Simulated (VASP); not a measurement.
# NbC (Niobocarbide) (Fm-3m) in VASP: notebook

NbC (Niobocarbide) is run at these levels: PBEsol; tasks: single point.

All numbers are computed with VASP 6.6.1; they aren't measurements. Logs are shortened: lines on timing, memory, paths and dates and some standing lists are left out, and cuts for length are marked.

**1. The cell of the first run**

The structure is cubic, space group Fm-3m (No. 225). Conventional cell: a = 4.378 Å, b = 4.378 Å, c = 4.378 Å, α = 90.00°, β = 90.00°, γ = 90.00°. Within 2.9 Å of Nb (site symmetry m-3m) lie 6 C at 2.19 Å. Within 2.9 Å of C (site symmetry m-3m) lie 6 Nb at 2.19 Å.

**2. Single point, PBEsol (volume scaled by 0.94)**

File INCAR:

```
PREC = Accurate
ENCUT = 600
EDIFF = 1E-6
ISMEAR = -1
SIGMA = 0.05
LREAL = F
LASPH = T
NELM = 120
ALGO = Normal
ISIF = 2
LWAVE = F
LCHARG = T
GGA = PS
LELF = T
LVHAR = T
NBANDS = 16
GGA_COMPAT = F
```

File KPOINTS:

```
Automatic mesh
0
Gamma
  10 10 10
```

File POSCAR:

```
NbC
1.0
    0.0000000000      2.1889341392      2.1889341392
    2.1889341392      0.0000000000      2.1889341392
    2.1889341392      2.1889341392      0.0000000000
Nb C
1 1
Direct
    0.0000000000      0.0000000000      0.0000000000
    0.5000000000      0.5000000000      0.5000000000
```

Potentials or basis: VASP PAW PBE potentials, release 64 (Nb_sv, C).

On the command line:

```sh
cat potpaw_PBE.64/Nb_sv/POTCAR potpaw_PBE.64/C/POTCAR > POTCAR
mpirun -np 1 vasp_std > vasp.out
```

OUTCAR:

```text
PREC = Accurate
   ENCUT = 600
   EDIFF = 1E-6
   ISMEAR = -1
   LREAL = F
   LASPH = T
   NELM = 120
   ISIF = 2
   GGA = PS

 ion  position               nearest neighbor table
   1  0.000  0.000  0.000-   2 2.19   2 2.19   2 2.19   2 2.19   2 2.19   2 2.19
   2  0.500  0.500  0.500-   1 2.19   1 2.19   1 2.19   1 2.19   1 2.19   1 2.19

  LATTYP: Found a face centered cubic cell.
 ALAT       =     4.3778682784

  Lattice vectors:

 A1 = (   0.0000000000,   2.1889341392,   2.1889341392)
 A2 = (   2.1889341392,   0.0000000000,   2.1889341392)
 A3 = (   2.1889341392,   2.1889341392,   0.0000000000)

Analysis of symmetry for initial positions (statically):
=====================================================================
 Subroutine PRICEL returns:
 Original cell was already a primitive cell.

 Routine SETGRP: Setting up the symmetry group for a
 face centered cubic supercell.

 Subroutine GETGRP returns: Found 48 space group operations
 (whereof 48 operations were pure point group operations)
 out of a pool of 48 trial point group operations.

The static configuration has the point symmetry O_h .

Analysis of symmetry for dynamics (positions and initial velocities):
=====================================================================
 Subroutine PRICEL returns:
 Original cell was already a primitive cell.

 Routine SETGRP: Setting up the symmetry group for a
 face centered cubic supercell.

 Subroutine GETGRP returns: Found 48 space group operations
 (whereof 48 operations were pure point group operations)
 out of a pool of 48 trial point group operations.

The dynamic configuration has the point symmetry O_h .

 Subroutine INISYM returns: Found 48 space group operations
 (whereof 48 operations are pure point group operations),
 and found     1 'primitive' translations

----------------------------------------------------------------------------------------

                                     Primitive cell

  volume of cell :      20.9763

  direct lattice vectors                    reciprocal lattice vectors
     0.000000000  2.188934139  2.188934139    -0.228421674  0.228421674  0.228421674
     2.188934139  0.000000000  2.188934139     0.228421674 -0.228421674  0.228421674
     2.188934139  2.188934139  0.000000000     0.228421674  0.228421674 -0.228421674

  length of vectors
     3.095620347  3.095620347  3.095620347     0.395637945  0.395637945  0.395637945

  position of ions in fractional coordinates (direct lattice)
     0.000000000  0.000000000  0.000000000
     0.500000000  0.500000000  0.500000000

  ion indices of the primitive-cell ions
   primitive index   ion index
                 1           1
                 2           2

----------------------------------------------------------------------------------------

 KPOINTS: Automatic mesh

Automatic generation of k-mesh.
 Grid dimensions read from file:
 generate k-points for:   10   10   10

 Generating k-lattice:

  Cartesian coordinates                     Fractional coordinates (reciprocal lattice)
    -0.022842167  0.022842167  0.022842167     0.100000000  0.000000000  0.000000000
     0.022842167 -0.022842167  0.022842167     0.000000000  0.100000000  0.000000000
     0.022842167  0.022842167 -0.022842167     0.000000000  0.000000000  0.100000000

  Length of vectors
     0.039563794  0.039563794  0.039563794

  Shift w.r.t. Gamma in fractional coordinates (k-lattice)
     0.000000000  0.000000000  0.000000000

 Subroutine IBZKPT returns following result:
 ===========================================

 Found     47 irreducible k-points:

 Following reciprocal coordinates:
            Coordinates               Weight
  0.000000  0.000000  0.000000      1.000000
  0.100000  0.000000  0.000000      8.000000
  0.200000  0.000000  0.000000      8.000000
  0.300000  0.000000  0.000000      8.000000
  0.400000  0.000000  0.000000      8.000000
  0.500000  0.000000  0.000000      4.000000
[... 16 lines left out ...]
  0.300000  0.300000  0.000000      6.000000
  0.400000  0.300000  0.000000     24.000000
 [... further k-points ...]
   k-points           NKPTS =     47   k-points in BZ     NKDIM =     47   number of bands    NBANDS=     16
   number of dos      NEDOS =    301   number of ions     NIONS =      2
   total plane-waves  NPLWV =  21952
   dimension x,y,z NGX =    28 NGY =   28 NGZ =   28
   dimension x,y,z NGXF=    56 NGYF=   56 NGZF=   56
   ions per type =               1   1
   NGX,Y,Z   is equivalent  to a cutoff of  15.04, 15.04, 15.04 a.u.
   NGXF,Y,Z  is equivalent  to a cutoff of  30.07, 30.07, 30.07 a.u.
 SYSTEM =  unknown system
   PREC   = accura    normal or accurate (medium, high low for compatibility)
   ISTART =      0    job   : 0-new  1-cont  2-samecut
   ICHARG =      2    charge: 1-file 2-atom 10-const
   ISPIN  =      1    spin polarized calculation?
   LNONCOLLINEAR =      F non collinear calculations
   LSORBIT =      F    spin-orbit coupling
   LASPH  =      T    aspherical Exc in radial PAW
   ENCUT  =  600.0 eV  44.10 Ry    6.64 a.u.   6.18  6.18  6.18*2*pi/ulx,y,z
   NELM   =    120;   NELMIN=  2; NELMDL= -5     # of ELM steps
   EDIFF  = 0.1E-05   stopping-criterion for ELM
   LREAL  =      F    real-space projection
   EDIFFG = 0.1E-04   stopping-criterion for IOM
   NSW    =      0    number of steps for IOM
   IBRION =     -1    ionic relax: 0-MD 1-quasi-New 2-CG
   NFREE  =      0    steps in history (QN), initial steepest desc. (CG)
   ISIF   =      2    stress and relaxation
   ISYM   =      2    0-nonsym 1-usesym 2-fastsym
   POTIM  = 0.5000    time-step for ionic-motion
   TEBEG  =    0.0;   TEEND  =   0.0 temperature during run
   PSTRESS=    0.0 pullay stress
   NELECT =      17.0000    total number of electrons
   NUPDOWN=      -1.0000    fix difference up-down
   EMIN   =  10.00;   EMAX   =-10.00  energy-range for DOS
   EFERMI =   0.00;   METHOD = LEGACY
   ISMEAR =    -1;   SIGMA  =   0.05  broadening in eV -4-tet -1-fermi 0-gaus
   EFERMI_NEDOS =   21; number of points for ismear=-14 and -15
   IALGO  =     38    algorithm
   IMIX   =      4    mixing-type and parameters
     AMIX     =   0.40;   BMIX     =  1.00
     AMIX_MAG =   1.60;   BMIX_MAG =  1.00
  volume/ion in A,a.u.               =      10.49        70.78
  Fermi-wavevector in a.u.,A,eV,Ry     =   1.526330  2.884345 31.697266  2.329683
  Thomas-Fermi vector in A             =   2.634378
   LORBIT       =      0    0 simple, 1 ext, 2 COOP (PROOUT), +10 PAW based schemes
   GGA     = PS    functional components
   LHFCALC =     F    Hartree Fock is set to
   AEXX    =    0.0000 exact exchange contribution
   IVDW    =     0    specifies the selected vdW correction
   LEPSILON=     F    determine dielectric tensor
   LRPA    =     F    only Hartree local field effects (RPA)
 non-spin polarized calculation
  energy-cutoff  :      600.00
  volume of cell :       20.98
 maximum number of plane-waves:       725
 NGX is ok and might be reduce to    28
   NGX = 13   NGY = 13   NGZ = 13

 number of electron      17.0000000 magnetization

 Free energy of the ion-electron system (eV)
  ---------------------------------------------------
  ext. energy  EPLUGINS =         0.00000000
  ---------------------------------------------------
  free energy    TOTEN  =       -21.81945227 eV

  energy without entropy =      -21.81681118  energy(sigma->0) =      -21.81813173

 E-fermi :  13.3250     XC(G=0): -13.5557

 val. band max:       13.2246080702   @ k =  -0.4000   0.4000   0.1000
 cond. band min:      13.4826656099   @ k =  -0.2000   0.2000   0.0000
 fundamental gap:      0.2580575397
 Fermi energy:        13.3250421666

 k-point     1 :       0.0000    0.0000    0.0000
  band No.  band energies     occupation
      1     -42.1446      2.00000
      2     -17.8257      2.00000
      3     -17.8257      2.00000
      4     -17.8257      2.00000
      5      -0.3537      2.00000
      6      11.9452      2.00000
[... 8 lines left out ...]
     15      23.3030      0.00000
     16      36.7615      0.00000

 k-point     2 :       0.1000    0.0000    0.0000
  band No.  band energies     occupation
      1     -42.1311      2.00000
      2     -17.9351      2.00000
      3     -17.8355      2.00000
      4     -17.8355      2.00000
      5      -0.0742      2.00000
      6      10.9373      2.00000
[... 8 lines left out ...]
     15      23.9688      0.00000
     16      34.8898      0.00000

 k-point     3 :       0.2000    0.0000    0.0000
  band No.  band energies     occupation
      1     -42.0955      2.00000
      2     -18.2130      2.00000
      3     -17.8609      2.00000
      4     -17.8609      2.00000
      5       0.6946      2.00000
      6       9.3123      2.00000
[... 8 lines left out ...]
     15      25.5390      0.00000
     16      32.6388      0.00000

 k-point     4 :       0.3000    0.0000    0.0000
  band No.  band energies     occupation
      1     -42.0511      2.00000
      2     -18.5413      2.00000
      3     -17.8920      2.00000
      4     -17.8920      2.00000
      5       1.7807      2.00000
      6       7.6907      2.00000
[... 8 lines left out ...]
     15      27.1878      0.00000
     16      29.7714      0.00000
[... 324 lines left out ...]
 k-point    22 :      -0.2000    0.2000    0.0000
  band No.  band energies     occupation
      1     -42.0357      2.00000
      2     -18.4807      2.00000
      3     -18.1053      2.00000
      4     -17.8794      2.00000
      5       1.9365      2.00000
      6       7.4289      2.00000
[... 8 lines left out ...]
     15      26.7316      0.00000
     16      28.7252      0.00000

 k-point    23 :       0.3000    0.3000    0.0000
  band No.  band energies     occupation
      1     -42.0201      2.00000
      2     -18.4644      2.00000
      3     -18.0633      2.00000
      4     -18.0633      2.00000
      5       1.3284      2.00000
      6       7.7389      2.00000
[... 8 lines left out ...]
     15      28.5980      0.00000
     16      29.1522      0.00000

 k-point    24 :       0.4000    0.3000    0.0000
  band No.  band energies     occupation
      1     -41.9914      2.00000
      2     -18.5963      2.00000
      3     -18.1338      2.00000
      4     -18.1006      2.00000
      5       1.4357      2.00000
      6       8.0138      2.00000
[... 8 lines left out ...]
     15      26.7416      0.00000
     16      29.4895      0.00000

 [... further k-points ...]
[... 5 lines left out ...]
  --------------------------------------------------------------------------------------
  -------------------------------------------------------------------------------------
  Total        2.1820292      2.1820292      2.1820292     -0.0000000     -0.0000000      0.0000000
  in kB      166.6644812    166.6644812    166.6644812     -0.0000000     -0.0000000      0.0000000
  external PRESSURE =     166.6644812 kB  Pullay stress =       0.0000000 kB

 VOLUME and BASIS-vectors are now :
 -----------------------------------------------------------------------------
  energy-cutoff  :      600.00
  volume of cell :       20.98
      direct lattice vectors                 reciprocal lattice vectors
     0.000000000  2.188934139  2.188934139    -0.228421674  0.228421674  0.228421674
     2.188934139  0.000000000  2.188934139     0.228421674 -0.228421674  0.228421674
     2.188934139  2.188934139  0.000000000     0.228421674  0.228421674 -0.228421674

 POSITION                                       TOTAL-FORCE (eV/Angst)
 -----------------------------------------------------------------------------------
      0.00000      0.00000      0.00000         0.000000     -0.000000      0.000000
      2.18893      2.18893      2.18893        -0.000000      0.000000     -0.000000
 -----------------------------------------------------------------------------------
    total drift:                               -0.000000      0.000000      0.000000

  FREE ENERGIE OF THE ION-ELECTRON SYSTEM (eV)
  ---------------------------------------------------
  free  energy   TOTEN  =       -21.8194522707 eV

  energy  without entropy=      -21.8168111795  energy(sigma->0) =      -21.81813173
```

Run time: 37 s. Hardware: 1 thread of Intel Xeon 8259CL, shared host; peak memory 0.17 GiB.

What came out:

```
Free energy : -21.8195 eV
Pressure    : 16.7 GPa
```

Caveat: the PAW data sets were made with another functional, which shifts forces and pressure a little.

**3. Single point, PBEsol (volume scaled by 1.04)**

File INCAR:

```
  ALGO = Normal
  EDIFF = 1E-6
  ENCUT = 600
  GGA = PS
  GGA_COMPAT = False
  ISIF = 2
  ISMEAR = -1
  LASPH = True
  LCHARG = True
  LELF = True
  LREAL = False
  LVHAR = True
  LWAVE = False
  NBANDS = 16
  NELM = 120
  PREC = Accurate
  SIGMA = 0.05
```

File KPOINTS:

```
k-points
0
Gamma
  10 10 10
```

File POSCAR:

```
NbC
1.0
    0.0000000000      2.2639553458      2.2639553458
    2.2639553458      0.0000000000      2.2639553458
    2.2639553458      2.2639553458      0.0000000000
Nb C
1 1
Direct
    0.0000000000      0.0000000000      0.0000000000
    0.5000000000      0.5000000000      0.5000000000
```

Potentials or basis: VASP PAW PBE potentials, release 64 (Nb_sv, C).

On the command line:

```sh
cat potpaw_PBE.64/Nb_sv/POTCAR potpaw_PBE.64/C/POTCAR > POTCAR
mpirun -np 1 vasp_std > vasp.out
```

It took 40 s on 1 thread of Intel Xeon 8259CL, shared host; peak memory 0.17 GiB.

It converged, with:

```yaml
Free_energy: -21.8112 eV
Pressure: -15.6 GPa
```

Levels at points of the mesh, in eV from the Fermi level:
```
           k point  band 6  band 7  band 8  band 9  band 10  band 11  band 12  band 13
(0.00, 0.00, 0.00)   -1.20   -1.20   -1.20   -0.10    -0.10    -0.10     0.38     0.38
(0.50, 0.00, 0.00)   -7.29   -4.86   -4.86    2.07     2.07     3.44     5.69     8.61
(0.50, 0.50, 0.00)   -3.94   -3.78   -1.22   -1.22     1.93     3.11     3.11     6.14
```

Caveat: the PAW data sets were made with another functional, which shifts forces and pressure a little.
